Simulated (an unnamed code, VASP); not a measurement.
**One calculation of Al2InN3, two programs**

File INCAR:

```
SYSTEM = Al2InN3
ALGO = Normal ; EDIFF = 1E-7
EDIFFG = -0.008 ; ENCUT = 520
GGA = PE ; IBRION = 2
ISIF = 2 ; ISMEAR = 0
KPAR = 4 ; LASPH = .TRUE.
LCHARG = .FALSE. ; LREAL = .FALSE.
LWAVE = .FALSE. ; NELM = 60
NSW = 60 ; PREC = Accurate
SIGMA = 0.02
```

File KPOINTS:

```
k-points
0
G
  6 6 6
  0 0 0
```

POSCAR

```
Al2InN3
1.0
    4.9170037426     -2.8277246663      0.0000000000
    4.9170037426      2.8277246663      0.0000000000
    0.0000000000      0.0000000000      5.4593836199
Al In N
4 2 6
Direct
    0.0084498113      0.3348132594      0.9925622194
    0.6651867406      0.9915501887      0.9925622194
    0.9915501887      0.6651867406      0.4925622194
    0.3348132594      0.0084498113      0.4925622194
    0.3222358846      0.6777641154      0.9905355747
    0.6777641154      0.3222358846      0.4905355747
    0.0362858989      0.3336616308      0.3539715066
    0.6663383692      0.9637141011      0.3539715066
    0.9637141011      0.6663383692      0.8539715066
    0.3336616308      0.0362858989      0.8539715066
    0.2984910757      0.7015089243      0.4043969434
    0.7015089243      0.2984910757      0.9043969434
```

Input for the unnamed code:

```yaml
crystal:
  lattice:
    - [4.9170037426, -2.8277246663, 0.0]
    - [4.9170037426, 2.8277246663, 0.0]
    - [0.0, 0.0, 5.4593836199]
  atoms:
    - { symbol: Al, position: [0.0084498113, 0.3348132594, 0.9925622194] }
    - { symbol: Al, position: [0.6651867406, 0.9915501887, 0.9925622194] }
    - { symbol: Al, position: [0.9915501887, 0.6651867406, 0.4925622194] }
    - { symbol: Al, position: [0.3348132594, 0.0084498113, 0.4925622194] }
    - { symbol: In, position: [0.3222358846, 0.6777641154, 0.9905355747] }
    - { symbol: In, position: [0.6777641154, 0.3222358846, 0.4905355747] }
    - { symbol: "N", position: [0.0362858989, 0.3336616308, 0.3539715066] }
    - { symbol: "N", position: [0.6663383692, 0.9637141011, 0.3539715066] }
    - { symbol: "N", position: [0.9637141011, 0.6663383692, 0.8539715066] }
    - { symbol: "N", position: [0.3336616308, 0.0362858989, 0.8539715066] }
    - { symbol: "N", position: [0.2984910757, 0.7015089243, 0.4043969434] }
    - { symbol: "N", position: [0.7015089243, 0.2984910757, 0.9043969434] }
basis:
  ecutwfc: 420
kpoints:
  mp_grid: { grid: [6, 6, 6] }
hamiltonian:
  xc: pbe
scf:
  occupations: { method: gaussian, width: 0.02 }
output:
  forces: true
  stress: true
  eigenvalues: true
relax:
  adjacent_minimum: "off"
  f_tol: 0.008
  max_steps: 40
```

Change from the starting cell: strain along c alone, the other axes held, atoms relaxed: +4.0 %.

Alike in both runs: task relaxation of the atoms; functional PBE; k mesh 6 × 6 × 6; occupations gaussian, width 0.02 eV; no spin polarisation.

|  | VASP | unnamed code |
| --- | --- | --- |
| version | VASP 6.6.1 | unnamed code |
| potentials or method | VASP PAW PBE potentials, release 64 (Al, In_d, N) | scalar-relativistic, plane waves, PAW |
| plane-wave cutoff (eV) | 520 | 420 |
| valence electrons in the cell | 68 | 68 |

|  | VASP | unnamed code | unnamed code less VASP |
| --- | --- | --- | --- |
| gap on the k mesh at the Fermi level, each at its own relaxed structure (eV) | 1.88 | 1.88 | +0.004 |

The unnamed code's warnings: stress scf threshold loose.

Run times:

|  | unnamed code | VASP |
| --- | --- | --- |
| wall time | 86 s | not given |
| run on | 2 threads | 4 cores (one MPI rank each) |
| processor | Arm Neoverse V2 | Intel Xeon Platinum 8559C (Emerald Rapids) |
| launch command | `dft run input.yaml --threads 2 --pin off --max-ram 5120MiB --backend cpu --events-out ev --progress --plain --runs-dir out` | `mpirun -np 4 vasp_std > vasp.out` |

Each time is that of a single run on a shared host, so it is rough. The unnamed code's time covers its whole relaxation, of 5 steps. The unnamed code was a development build. These times show the scale of the cost.
